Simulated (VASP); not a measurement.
Write the native input for VASP 6.6.1 that does the following.

```yaml
Task: single point
Functional: PBE
Dispersion: D3(BJ)
Potentials_or_basis: VASP PAW PBE potentials, release 64 (V_sv, C, F)
Cutoff: 520 eV
k_mesh: 12 × 12 × 1
Occupations: gaussian, width 0.05 eV
Spin: no spin polarisation
Dipole_correction: yes
Further_INCAR_settings: ALGO = Normal; EDIFF = 1e-06; NBANDS = 30; NELMDL = -8
```

The structure of V2CF2 lies in POSCAR:

```
V2CF2
1.0
    2.9608132111      0.0000000000      0.0000000000
   -1.4804066055      2.5641394567      0.0000000000
    0.0000000000      0.0000000000     22.6198344800
V C F
2 1 2
Direct
    0.3333333333      0.6666666667      0.5452166189
    0.6666666667      0.3333333333      0.4547838566
    0.0000000000      0.0000000000      0.4999996734
    0.6666666667      0.3333333333      0.6021191045
    0.3333333333      0.6666666667      0.3978808955
```

One way to write it, as run:

INCAR

```
PREC = Accurate ; ENCUT = 520
EDIFF = 1E-6 ; ISMEAR = 0
SIGMA = 0.05 ; LREAL = False
LASPH = True ; NELM = 120
ALGO = Normal ; ISIF = 2
LWAVE = False ; LCHARG = False
LDIPOL = True ; IDIPOL = 3
DIPOL = 0.5 0.5 0.500 ; GGA = PE
IVDW = 12 ; NBANDS = 30
GGA_COMPAT = False ; NELMDL = -8
```

KPOINTS

```
regular mesh
0
Gamma
  12 12 1
```

Potentials or basis: VASP PAW PBE potentials, release 64 (V_sv, C, F).

Run with:

```bash
$ cat potpaw_PBE.64/V_sv/POTCAR potpaw_PBE.64/C/POTCAR potpaw_PBE.64/F/POTCAR > POTCAR
$ mpirun -np 1 vasp_std > vasp.out
```

Results of the run:

```
Largest force              : 0.056 eV/Å
Band gap on the k mesh     : zero (bands 22 and 23 overlap by 1.10 eV)
Dispersion energy per atom : -0.215 eV
```

Caveat: the run has no spin polarisation.

Wall time 110 s on 1 thread of Intel(R) Xeon(R) Platinum 8488C (Sapphire Rapids), with other jobs on the host, peak memory 0.33 GiB.
